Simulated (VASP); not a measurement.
A run of VASP 6.6.1 is set up as follows.

The input INCAR:

```
ALGO = Normal
EDIFF = 1E-6
ENCUT = 520
GGA = CA
ISIF = 2
ISMEAR = -1
LASPH = True
LCHARG = True
LELF = True
LREAL = False
LVHAR = True
LWAVE = False
NBANDS = 9
NELM = 60
PREC = Accurate
SIGMA = 0.08
```

The input KPOINTS:

```
k-points
0
Gamma
  12 12 12
```

File POSCAR:

```
Mg
1.0
    0.0000000000      3.2917040022      3.2917040022
    3.2917040022      0.0000000000      3.2917040022
    3.2917040022      3.2917040022      0.0000000000
Mg
2
Direct
   -0.1250000000     -0.1250000000     -0.1250000000
    0.1250000000      0.1250000000      0.1250000000
```

Potentials or basis: VASP PAW LDA potentials, release 64 (Mg).

Command:

```console
$ cat potpaw_LDA.64/Mg/POTCAR > POTCAR
$ mpirun -np 1 vasp_std > vasp.out
```

(1) What does it give for the pressure?

(2) Estimate the band gap on the k mesh.

Results:

(1) 0.6 GPa.

(2) zero (bands 2 and 3 overlap by 4.04 eV).

Run time: a run of the LDA single point behind this (2 atoms in its input) took 10 s (wall time) on one MPI rank of Intel Xeon 8481C. The host was shared with other jobs.
